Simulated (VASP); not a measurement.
Here is a VASP 6.6.1 calculation.

Contents of POSCAR:

```
SnO2
1.0
    4.7605737245      0.0000000000      0.0000000000
    0.0000000000      4.7605737245      0.0000000000
    0.0000000000      0.0000000000      3.2000802711
Sn O
2 4
Direct
    0.0000000000      0.0000000000      0.0000000000
    0.5000000000      0.5000000000      0.5000000000
    0.3058781125      0.3058781125      0.0000000000
    0.1941218875      0.8058781125      0.5000000000
    0.8058781125      0.1941218875      0.5000000000
    0.6941218875      0.6941218875      0.0000000000
```

INCAR.step1

```
PREC = Accurate ; ENCUT = 660
ISMEAR = 0 ; SIGMA = 0.01
LREAL = F ; LASPH = T
NELM = 120 ; NBANDS = 35
GGA = PE ; ALGO = Normal
EDIFF = 1E-5 ; LWAVE = T
LCHARG = F ; GGA_COMPAT = F
```

Contents of INCAR.step2:

```
PREC = Accurate ; ENCUT = 660
EDIFF = 1E-6 ; ISMEAR = 0
SIGMA = 0.01 ; LREAL = F
LASPH = T ; NELM = 120
ALGO = Normal ; ISIF = 2
LWAVE = F ; LCHARG = F
METAGGA = R2SCAN ; LMIXTAU = T
NBANDS = 35 ; ISTART = 1
GGA_COMPAT = F
```

The input KPOINTS:

```
Automatic mesh
0
Gamma
  4 4 6
```

Potentials or basis: VASP PAW PBE potentials, release 64 (Sn_d, O).

The run is started by

```sh
$ cat potpaw_PBE.64/Sn_d/POTCAR potpaw_PBE.64/O/POTCAR > POTCAR
$ cp INCAR.step1 INCAR
$ mpirun -np 1 vasp_std > vasp.out
$ cp INCAR.step2 INCAR
$ mpirun -np 1 vasp_std > vasp.out
```

Q: Estimate the largest force.

A: 0.024 eV/Å.

Q: Predict the pressure.

A: 0.9 GPa.

Q: What does it give for the band gap on the k mesh?

A: 1.80 eV.

Stress tensor (GPa, compression positive):
```
0.66 0.00 0.00
0.00 0.66 0.00
0.00 0.00 1.25
```

Caveat: the structure was generated, so it needn't be the stable form of SnO2; the PAW data sets were made with another functional, which shifts forces and pressure a little; spin-orbit coupling is left out, which moves the levels of the heavy elements.

Time and hardware: the r2SCAN single point behind this (6 atoms in its input) needed 3.4 min (wall time) on one MPI rank of Intel Xeon 8259CL. The host was shared with other jobs, which can slow a run.
